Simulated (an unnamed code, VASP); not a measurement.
# One calculation of ZnSnP2, two programs

INCAR

```
SYSTEM = ZnSnP2
  PREC = Accurate
  ENCUT = 500
  EDIFF = 1E-6
  ISMEAR = 0
  SIGMA = 0.05
  LREAL = .False.
  LASPH = .True.
  NELM = 120
  ALGO = Normal
  ISIF = 2
  LWAVE = .False.
  LCHARG = .True.
  GGA = PS
  LELF = .True.
  LVHAR = .True.
  NBANDS = 46
  GGA_COMPAT = .False.
```

KPOINTS

```
regular mesh
0
Gamma
  8 8 8
  0 0 0
```

POSCAR

```
ZnSnP2
1.0
   -2.6700500000      2.6700500000      5.3587000000
    2.6700500000     -2.6700500000      5.3587000000
    2.6700500000      2.6700500000     -5.3587000000
Zn Sn P
2 2 4
Direct
    0.7500000000      0.2500000000      0.5000000000
    0.0000000000      0.0000000000      0.0000000000
    0.2500000000      0.7500000000      0.5000000000
    0.5000000000      0.5000000000      0.0000000000
    0.3750000000      0.3504879709      0.4754879709
    0.6495120291      0.1250000000      0.0245120291
    0.1004879709      0.6250000000      0.9754879709
    0.8750000000      0.8995120291      0.5245120291
```

Input for the unnamed code:

```yaml
crystal:
  lattice:
    - [-2.67005, 2.67005, 5.3587]
    - [2.67005, -2.67005, 5.3587]
    - [2.67005, 2.67005, -5.3587]
  atoms:
    - { symbol: Zn, position: [0.75, 0.25, 0.5] }
    - { symbol: Zn, position: [0.0, 0.0, 0.0] }
    - { symbol: Sn, position: [0.25, 0.75, 0.5] }
    - { symbol: Sn, position: [0.5, 0.5, 0.0] }
    - { symbol: P, position: [0.375, 0.3504879709, 0.4754879709] }
    - { symbol: P, position: [0.6495120291, 0.125, 0.0245120291] }
    - { symbol: P, position: [0.1004879709, 0.625, 0.9754879709] }
    - { symbol: P, position: [0.875, 0.8995120291, 0.5245120291] }
basis:
  ecutwfc: 520.0
kpoints:
  mp_grid: { grid: [8, 8, 8] }
hamiltonian:
  xc: pbesol
scf:
  occupations: { method: gaussian, width: 0.05 }
output:
  forces: true
  stress: true
  eigenvalues: true
```

Alike in both runs: task single point; functional PBEsol; k mesh 8 × 8 × 8; occupations gaussian, width 0.05 eV; no spin polarisation.

```csv
,VASP,unnamed code
version,VASP 6.6.1,unnamed code
potentials or method,"VASP PAW PBE potentials, release 64 (Zn, Sn_d, P)","scalar-relativistic, plane waves, PAW"
plane-wave cutoff (eV),500,520
valence electrons in the cell,72,72
```

|  | VASP | unnamed code | unnamed code less VASP |
| --- | --- | --- | --- |
| gap on the k mesh at the Fermi level (eV) | 0.88 | 0.88 | -0.004 |
| least direct gap on the mesh (eV) | 0.90 | 0.89 | -0.004 |
| pressure (GPa) | 16.4 | 16.3 | -0.09 |
| traceless stress, the component that is largest in VASP (GPa) | -0.09 | -0.10 | -0.014 |
| rms of the force components (eV/Å) | 0.162 | 0.178 | +0.0158 |

VASP's potentials were made for PBE, not for PBEsol. Atom by atom the forces differ by 0.016 eV/Å (rms over components).

Cost of the runs:

- unnamed code: 16 s of wall time on 2 threads of an Intel Xeon 6975P-C (Granite Rapids), started by `dft run input.yaml --threads 2 --pin off --max-ram 4096MiB --backend cpu --events-out ev --progress --plain --runs-dir out`.

Each run was timed once on a shared host, so it is rough. A run may also have computed things that aren't shown. The unnamed code was a development build. These times show the scale of the cost.
